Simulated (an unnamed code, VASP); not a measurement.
# Mg2ZnO3: VASP beside the unnamed code

```
Mg Zn O
1.0
    -1.63721    1.63721    6.85765
     1.63721   -1.63721    6.85765
     1.63721    1.63721   -6.85765
Mg Zn O
2 1 3
Direct
  0.66630 0.66630 0.00000
  0.33370 0.33370 0.00000
  0.00000 0.00000 0.00000
  0.58452 0.08452 0.50000
  0.25000 0.75000 0.50000
  0.91548 0.41548 0.50000
```

Alike in both runs: functional PBE; k mesh 12 × 12 × 12; occupations gaussian, width 0.02 eV; no spin polarisation.

The unnamed code relaxed the structure, and its values are those at the end. VASP's run is a single point on that final structure, the one shown.

|  | VASP | unnamed code |
| --- | --- | --- |
| version | VASP 6.6.1 | unnamed code |
| potentials or method | VASP PAW PBE potentials, release 64 (Mg, Zn, O), cutoff 520 eV | scalar-relativistic, plane waves, PAW |
| valence electrons in the cell | 34 | 50 |

|  | VASP | unnamed code | unnamed code less VASP |
| --- | --- | --- | --- |
| gap on the k mesh at the Fermi level (eV) | 2.23 | 2.24 | +0.015 |
| least direct gap on the mesh (eV) | 2.23 | 2.24 | +0.015 |
| pressure (GPa) | 0.0 | 0.0 | -0.02 |
| rms of the force components (eV/Å) | 0.024 | 0.001 | -0.0227 |

VASP's potentials hold 34 valence electrons a cell and the unnamed code's 50, so a difference there can come from the potentials and not from the codes.

Time and hardware:

- unnamed code: 15 s of wall time on 4 threads of an Intel Xeon Platinum 8488C (Sapphire Rapids), started by `dft run input.yaml --threads 4 --pin off --max-ram 8192MiB --backend cpu --events-out ev --progress --plain --runs-dir out`.

Each time is that of a single run on a host shared with other jobs, which can slow it. The unnamed code's time covers its whole relaxation, of 2 steps. The unnamed code was a development build.
